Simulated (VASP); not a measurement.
# Rh (Fm-3m) in VASP: further runs, part 2 of 2

VASP 6.6.1. The steps go on from the part before.

**3. Single point, PBE**

This run uses another cell than the first one, of 14.09 Å³/atom.

Input file INCAR:

```
SYSTEM = Rh
  PREC = Accurate
  ENCUT = 500
  EDIFF = 1E-6
  ISMEAR = 0
  SIGMA = 0.1
  LREAL = .FALSE.
  LASPH = .TRUE.
  NELM = 120
  ALGO = Normal
  ISIF = 2
  LWAVE = .FALSE.
  LCHARG = .FALSE.
  GGA = PE
  NBANDS = 14
  GGA_COMPAT = .FALSE.
```

Input file KPOINTS:

```
regular mesh
0
G
  8 8 8
  0 0 0
```

Input file POSCAR:

```
Rh
1.0
    0.0000000000      1.9168328421      1.9168328421
    1.9168328421      0.0000000000      1.9168328421
    1.9168328421      1.9168328421      0.0000000000
Rh
1
Direct
    0.0000000000      0.0000000000      0.0000000000
```

Potentials or basis: VASP PAW PBE potentials, release 64 (Rh_pv).

The run is started by

```console
cat potpaw_PBE.64/Rh_pv/POTCAR > POTCAR
mpirun -np 1 vasp_std > vasp.out
```

OUTCAR:

```text
SYSTEM = Rh
   PREC = Accurate
   ENCUT = 500
   EDIFF = 1E-6
   ISMEAR = 0
   LREAL = .FALSE.
   LASPH = .TRUE.
   NELM = 120
   ISIF = 2
   GGA = PE

 ion  position               nearest neighbor table
   1  0.000  0.000  0.000-

  LATTYP: Found a face centered cubic cell.
 ALAT       =     3.8336656842

  Lattice vectors:

 A1 = (   0.0000000000,   1.9168328421,   1.9168328421)
 A2 = (   1.9168328421,   0.0000000000,   1.9168328421)
 A3 = (   1.9168328421,   1.9168328421,   0.0000000000)

Analysis of symmetry for initial positions (statically):
=====================================================================
 Subroutine PRICEL returns:
 Original cell was already a primitive cell.

 Routine SETGRP: Setting up the symmetry group for a
 face centered cubic supercell.

 Subroutine GETGRP returns: Found 48 space group operations
 (whereof 48 operations were pure point group operations)
 out of a pool of 48 trial point group operations.

The static configuration has the point symmetry O_h .

Analysis of symmetry for dynamics (positions and initial velocities):
=====================================================================
 Subroutine PRICEL returns:
 Original cell was already a primitive cell.

 Routine SETGRP: Setting up the symmetry group for a
 face centered cubic supercell.

 Subroutine GETGRP returns: Found 48 space group operations
 (whereof 48 operations were pure point group operations)
 out of a pool of 48 trial point group operations.

The dynamic configuration has the point symmetry O_h .

 Subroutine INISYM returns: Found 48 space group operations
 (whereof 48 operations are pure point group operations),
 and found     1 'primitive' translations

----------------------------------------------------------------------------------------

                                     Primitive cell

  volume of cell :      14.0858

[... 112 lines left out ...]
   LHFCALC =     F    Hartree Fock is set to
   AEXX    =    0.0000 exact exchange contribution
   IVDW    =     0    specifies the selected vdW correction
   LEPSILON=     F    determine dielectric tensor
   LRPA    =     F    only Hartree local field effects (RPA)
 non-spin polarized calculation
 Gauss-broadening in eV      SIGMA  =   0.10
  energy-cutoff  :      500.00
  volume of cell :       14.09
 maximum number of plane-waves:       368
   NGX =  9   NGY =  9   NGZ =  9

 number of electron      15.0000003 magnetization

 Free energy of the ion-electron system (eV)
  ---------------------------------------------------
  ext. energy  EPLUGINS =         0.00000000
  ---------------------------------------------------
  free energy    TOTEN  =        -7.23242543 eV

  energy without entropy =       -7.22222376  energy(sigma->0) =       -7.22732460

 E-fermi :  11.4970     XC(G=0): -13.8711

 val. band max:       11.4725182803   @ k =  -0.3750   0.2500   0.0000
 cond. band min:      11.5592121439   @ k =   0.3750   0.0000   0.0000
 fundamental gap:      0.0866938636
 Fermi energy:        11.4970348901

 k-point     1 :       0.0000    0.0000    0.0000
  band No.  band energies     occupation
      1     -34.8400      2.00000
      2     -34.8400      2.00000
      3     -34.8400      2.00000
      4       3.6841      2.00000
      5       8.5177      2.00000
      6       8.5177      2.00000
      7       8.5177      2.00000
      8      10.5342      2.00000
      9      10.5342      2.00000
     10      27.4654      0.00000
     11      32.1335      0.00000
     12      32.8014      0.00000
     13      32.8014      0.00000
     14      32.8014      0.00000
[... 377 lines left out ...]
      1     -35.4225      2.00000
      2     -35.1103      2.00000
      3     -34.9904      2.00000
      4       6.6468      2.00000
      5       7.4952      2.00000
      6       8.9155      2.00000
      7       9.5579      2.00000
      8      11.8476      0.00000
      9      16.7890      0.00000
     10      19.7059      0.00000
     11      27.3685      0.00000
     12      28.0403      0.00000
     13      32.1356      0.00000
     14      32.4560      0.00000

 [... further k-points ...]

------------------------ aborting loop because EDIFF is reached ----------------------------------------

  FORCE on cell =-STRESS in cart. coord.  units (eV):
  Direction    XX          YY          ZZ          XY          YZ          ZX
  --------------------------------------------------------------------------------------
  -------------------------------------------------------------------------------------
  Total        0.0144626      0.0144626      0.0144626      0.0000000      0.0000000      0.0000000
  in kB        1.6450296      1.6450296      1.6450296      0.0000000      0.0000000      0.0000000
  external PRESSURE =       1.6450296 kB  Pullay stress =       0.0000000 kB

 VOLUME and BASIS-vectors are now :
 -----------------------------------------------------------------------------
  energy-cutoff  :      500.00
  volume of cell :       14.09
      direct lattice vectors                 reciprocal lattice vectors
     0.000000000  1.916832842  1.916832842    -0.260846950  0.260846950  0.260846950
     1.916832842  0.000000000  1.916832842     0.260846950 -0.260846950  0.260846950
     1.916832842  1.916832842  0.000000000     0.260846950  0.260846950 -0.260846950

 POSITION                                       TOTAL-FORCE (eV/Angst)
 -----------------------------------------------------------------------------------
      0.00000      0.00000      0.00000        -0.000000      0.000000     -0.000000
 -----------------------------------------------------------------------------------
    total drift:                                0.000000     -0.000000      0.000000

  FREE ENERGIE OF THE ION-ELECTRON SYSTEM (eV)
  ---------------------------------------------------
  free  energy   TOTEN  =        -7.2324254348 eV

  energy  without entropy=       -7.2222237624  energy(sigma->0) =       -7.22732460
```

OSZICAR:

```text
N       E                     dE             d eps       ncg     rms          rms(c)
DAV:   1     0.110960249144E+03    0.11096E+03   -0.86366E+03   812   0.112E+03
DAV:   2    -0.628594560438E+01   -0.11725E+03   -0.11199E+03   908   0.323E+02
DAV:   3    -0.771132381302E+01   -0.14254E+01   -0.14236E+01   950   0.396E+01
DAV:   4    -0.771657257193E+01   -0.52488E-02   -0.52486E-02   950   0.246E+00
DAV:   5    -0.771661930148E+01   -0.46730E-04   -0.46729E-04   932   0.205E-01    0.962E+00
DAV:   6    -0.724727445083E+01    0.46934E+00   -0.95052E-01   890   0.126E+01    0.334E+00
DAV:   7    -0.723558972013E+01    0.11685E-01   -0.10579E-02   902   0.120E+00    0.169E+00
DAV:   8    -0.723247274043E+01    0.31170E-02   -0.19691E-03   872   0.602E-01    0.126E-01
DAV:   9    -0.723242444446E+01    0.48296E-04   -0.37232E-05   884   0.782E-02    0.108E-02
DAV:  10    -0.723242551558E+01   -0.10711E-05   -0.24576E-06   882   0.181E-02    0.158E-03
DAV:  11    -0.723242543484E+01    0.80740E-07   -0.37252E-08   448   0.246E-03
   1 F= -.72324254E+01 E0= -.72273246E+01  d E =-.102017E-01
```

stdout:

```text
POSCAR found type information on POSCAR Rh
 POSCAR found :  1 types and       1 ions
 scaLAPACK will be used
 LDA part: xc-table for (Slater+PW92), standard interpolation
 POSCAR, INCAR and KPOINTS ok, starting setup
 FFT: planning ... GRIDC
 FFT: planning ... GRID_SOFT
 FFT: planning ... GRID
 WAVECAR not read
 entering main loop
```

It took 5.1 s on 1 thread of Intel Xeon 8481C, shared host; peak memory 0.13 GiB.

Results:

| Item | Value |
| --- | --- |
| Free energy | -7.2324 eV |
| Pressure | 0.2 GPa |
| Band gap on the k mesh | zero (an odd number of electrons rules out a gap without spin polarisation) |

The gap in the log of VASP goes by the Fermi energy; the results here count the filled bands.